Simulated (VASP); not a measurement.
Input of a VASP 6.6.1 run:

File INCAR:

```
SYSTEM = Al12Pt
ALGO = Normal
DIPOL = 0.5 0.5 0.329
EDIFF = 1E-6
ENCUT = 520
GGA = PE
IDIPOL = 3
ISIF = 2
ISMEAR = 0
LASPH = .TRUE.
LCHARG = .FALSE.
LDIPOL = .TRUE.
LREAL = .FALSE.
LWAVE = .FALSE.
NBANDS = 35
NELM = 80
PREC = Accurate
SIGMA = 0.1
```

File KPOINTS:

```
k-points
0
G
  6 6 1
  0 0 0
```

Contents of POSCAR:

```
Al12Pt
1.0
    5.7135165837      0.0000000000      0.0000000000
   -2.8567582918      4.9480505064      0.0000000000
    0.0000000000      0.0000000000     20.1013782055
Al Pt
12 1
Direct
    0.3333333333      0.1666666667      0.1989913308
    0.3333333333      0.6666666667      0.1989913308
    0.8333333333      0.1666666667      0.1989913308
    0.8333333333      0.6666666667      0.1989913308
    0.1666666667      0.3333333333      0.3134471548
    0.1666666667      0.8333333333      0.3134471548
    0.6666666667      0.3333333333      0.3134471548
    0.6666666667      0.8333333333      0.3134471548
    0.0000000000      0.0000000000      0.4278999240
    0.0000000000      0.5000000000      0.4278999240
    0.5000000000      0.0000000000      0.4278999240
    0.5000000000      0.5000000000      0.4278999240
    0.2500000000      0.1666666667      0.5183323939
```

Potentials or basis: VASP PAW PBE potentials, release 64 (Al, Pt).

Run with:

```console
$ cat potpaw_PBE.64/Al/POTCAR potpaw_PBE.64/Pt/POTCAR > POTCAR
$ mpirun -np 1 vasp_std > vasp.out
```

Q: What does it give for the largest force?

A: 2.016 eV/Å.

Q: Predict the band gap on the k mesh.

A: Zero (bands 23 and 24 overlap by 0.83 eV).

Forces in eV/Å, atoms in the order of the input:
```
Al   0.060  0.003  0.051
Al  -0.016  0.009 -0.081
Al  -0.043  0.016 -0.081
Al  -0.001 -0.028 -0.102
Al  -0.070  0.049  0.127
Al   0.015 -0.065  0.101
Al   0.050  0.020  0.074
Al  -0.019  0.002 -0.072
Al  -1.220 -1.019 -1.240
Al   0.017 -0.044 -0.013
Al  -0.206  0.028  0.672
Al  -0.029  0.153  0.568
Pt   1.462  0.874 -0.003
```

Caveat: spin-orbit coupling is left out, which moves the levels of the heavy elements.

The PBE single point behind this (13 atoms in its input) took 14 min (wall time) on one MPI rank of Intel Xeon Platinum 8375C (Ice Lake). The host was shared with other jobs, which can slow a run.
